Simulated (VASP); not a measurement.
Wanted: the native input for a VASP 6.6.1 run.

| Item | Value |
| --- | --- |
| Task | single point |
| Functional | r2SCAN |
| Potentials or basis | VASP PAW PBE potentials, release 64 (Mg_sv, F) |
| Cutoff | 920 eV |
| k mesh | 6 × 6 × 8 |
| Occupations | gaussian, width 0.02 eV |
| Spin | no spin polarisation |
| Dipole correction | no |
| Further INCAR settings | ALGO = Normal; EDIFF = 1e-06; NBANDS = 33 |

Crystal: MgF2.

```xyz
6
Lattice="4.5721 0.0000 0.0000 0.0000 4.5721 0.0000 0.0000 0.0000 3.0195" Properties=species:S:1:pos:R:3 pbc="T T T"
Mg    0.0000    0.0000    0.0000
Mg    2.2860    2.2860    1.5097
F     1.3827    1.3827    0.0000
F     0.9033    3.6688    1.5097
F     3.1893    3.1893    0.0000
F     3.6688    0.9033    1.5097
```

These files were run (other wordings do the same):

POSCAR

```
MgF2
1.0
    4.5720573707      0.0000000000      0.0000000000
    0.0000000000      4.5720573707      0.0000000000
    0.0000000000      0.0000000000      3.0194723477
Mg F
2 4
Direct
    0.0000000000      0.0000000000      0.0000000000
    0.5000000000      0.5000000000      0.5000000000
    0.3024310641      0.3024310641      0.0000000000
    0.1975689359      0.8024310641      0.5000000000
    0.6975689359      0.6975689359      0.0000000000
    0.8024310641      0.1975689359      0.5000000000
```

INCAR.step1

```
SYSTEM = MgF2
PREC     = Accurate       ! precision mode
ENCUT    = 920            ! plane-wave cutoff, eV
ISMEAR   = 0              ! smearing method
SIGMA    = 0.02           ! smearing width, eV
LREAL    = .False.        ! projectors in reciprocal space
LASPH    = .True.         ! aspherical terms in the spheres
NELM     = 120            ! most SCF steps
NBANDS   = 33             ! bands
GGA      = PE             ! functional
ALGO     = Normal         ! electronic algorithm
EDIFF    = 1E-5           ! SCF threshold, eV
LWAVE    = .True.         ! write WAVECAR
LCHARG   = .False.        ! write CHGCAR
GGA_COMPAT= .False.
```

INCAR.step2

```
SYSTEM = MgF2
PREC     = Accurate       ! precision mode
ENCUT    = 920            ! plane-wave cutoff, eV
EDIFF    = 1E-6           ! SCF threshold, eV
ISMEAR   = 0              ! smearing method
SIGMA    = 0.02           ! smearing width, eV
LREAL    = .False.        ! projectors in reciprocal space
LASPH    = .True.         ! aspherical terms in the spheres
NELM     = 120            ! most SCF steps
ALGO     = Normal         ! electronic algorithm
ISIF     = 2              ! what is computed and relaxed
LWAVE    = .False.        ! write WAVECAR
LCHARG   = .False.        ! write CHGCAR
METAGGA  = R2SCAN         ! meta-GGA
LMIXTAU  = .True.       
NBANDS   = 33             ! bands
ISTART   = 1            
GGA_COMPAT= .False.
```

KPOINTS

```
regular mesh
0
Gamma
  6 6 8
  0 0 0
```

Potentials or basis: VASP PAW PBE potentials, release 64 (Mg_sv, F).

Run with:

```console
$ cat potpaw_PBE.64/Mg_sv/POTCAR potpaw_PBE.64/F/POTCAR > POTCAR
$ cp INCAR.step1 INCAR
$ mpirun -np 1 vasp_std > vasp.out
$ cp INCAR.step2 INCAR
$ mpirun -np 1 vasp_std > vasp.out
```

Results of the run:

| Item | Value |
| --- | --- |
| Pressure | 3.9 GPa |
| Largest force | 0.005 eV/Å |
| Band gap on the k mesh | 8.29 eV |

Caveat: the cell stands under pressure; the PAW data sets were made with another functional, which shifts forces and pressure a little.

Run time: 7.3 min on 1 thread of Intel(R) Xeon(R) Platinum 8488C (Sapphire Rapids) (shared host), peak memory 0.39 GiB.
